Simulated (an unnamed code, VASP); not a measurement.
# One calculation of BaZrO3, two programs

```xyz
5
Lattice="4.2895 0.0000 0.0000 0.0000 4.2895 0.0000 0.0000 0.0000 4.2895" Properties=species:S:1:pos:R:3 pbc="T T T"
Ba    0.0000    0.0000    0.0000
Zr    2.1447    2.1447    2.1447
O     2.1447    2.1447    0.0000
O     2.1447    0.0000    2.1447
O     0.0000    2.1447    2.1447
```

Change from the starting cell: hydrostatic strain +2.0%.

Alike in both runs: task single point; functional HSE06; k mesh 4 × 4 × 4; no spin polarisation.

|  | VASP | unnamed code |
| --- | --- | --- |
| version | VASP 6.6.1 | unnamed code |
| potentials or method | VASP PAW PBE potentials, release 64 (Ba_sv, Zr_sv, O) | plane waves, PAW |
| plane-wave cutoff (eV) | 520 | 420 |
| occupations | gaussian, width 0.01 eV | fixed |
| valence electrons in the cell | 40 | 40 |

|  | VASP | unnamed code | unnamed code less VASP |
| --- | --- | --- | --- |
| gap on the k mesh at the Fermi level (eV) | 4.48 | 4.52 | +0.037 |
| pressure (GPa) | -9.0 | -9.8 | -0.77 |

The unnamed code's warnings: stress exchange threshold loose, stress scf threshold loose.

Neither program's run includes spin-orbit coupling.

Run times:

|  | VASP | unnamed code |
| --- | --- | --- |
| wall time | not given | 28 s |
| run on | 1 core | 2 threads |
| processor | virtual AMD Turin | AMD EPYC 7R13 (Zen 3) |
| GPUs | none | 1 NVIDIA H100 GPU |
| launch command | `mpirun -np 1 vasp_std > vasp.out` | not recorded |

Each run was timed once on a host shared with other jobs, which can slow it. A time includes anything else that the run computed. The unnamed code was a development build.
